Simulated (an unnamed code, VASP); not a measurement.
**Two plane-wave programs on Sc2NF3**

```
Sc N F
1.0
     3.33982    0.00000    0.00000
     0.00000    3.33982    0.00000
     0.00000    0.00000    5.67529
Sc N F
2 1 3
Direct
  0.50000 0.50000 0.72824
  0.00000 0.00000 0.26220
  0.00000 0.00000 0.61567
  0.50000 0.00000 0.02137
  0.00000 0.50000 0.02137
  0.50000 0.50000 0.35116
```

Alike in both runs: functional PBE; k mesh 4 × 4 × 2; occupations gaussian, width 0.15 eV; no spin polarisation.

The unnamed code relaxed the structure, and its values are those at the end. VASP's run is a single point on that final structure, the one shown.

```csv
,VASP,unnamed code
version,VASP 6.6.1,unnamed code
potentials or method,"VASP PAW PBE potentials, release 64 (Sc_sv, N, F)","scalar-relativistic, plane waves, PAW"
plane-wave cutoff (eV),600,420
valence electrons in the cell,48,48
```

The unnamed code gave:

| Property | Result |
| --- | --- |
| gap on the k mesh at the Fermi level (eV) | 1.12 |
| least direct gap on the mesh (eV) | 1.16 |
| pressure (GPa) | -0.1 |
| rms of the force components (eV/Å) | 0.008 |

Which values does VASP return?

gap on the k mesh at the Fermi level (eV): 1.11; least direct gap on the mesh (eV): 1.15; pressure (GPa): 0.4; rms of the force components (eV/Å): 0.024.

The k mesh is coarse, so the values compare programs but aren't converged.

Time and hardware:

|  | unnamed code | VASP |
| --- | --- | --- |
| wall time | 17 s | not given |
| run on | 1 thread | 1 core |
| processor | Arm Neoverse V2 | AMD EPYC (Zen 4) |
| launch command | `dft run input.yaml --threads 1 --pin off --max-ram 2560MiB --backend cpu --events-out ev --progress --plain --runs-dir out` | `mpirun -np 1 vasp_std > vasp.out` |

Each time is that of a single run on a host shared with other jobs, which can slow it. The unnamed code's time covers its whole relaxation, of 8 steps. The unnamed code was a development build.
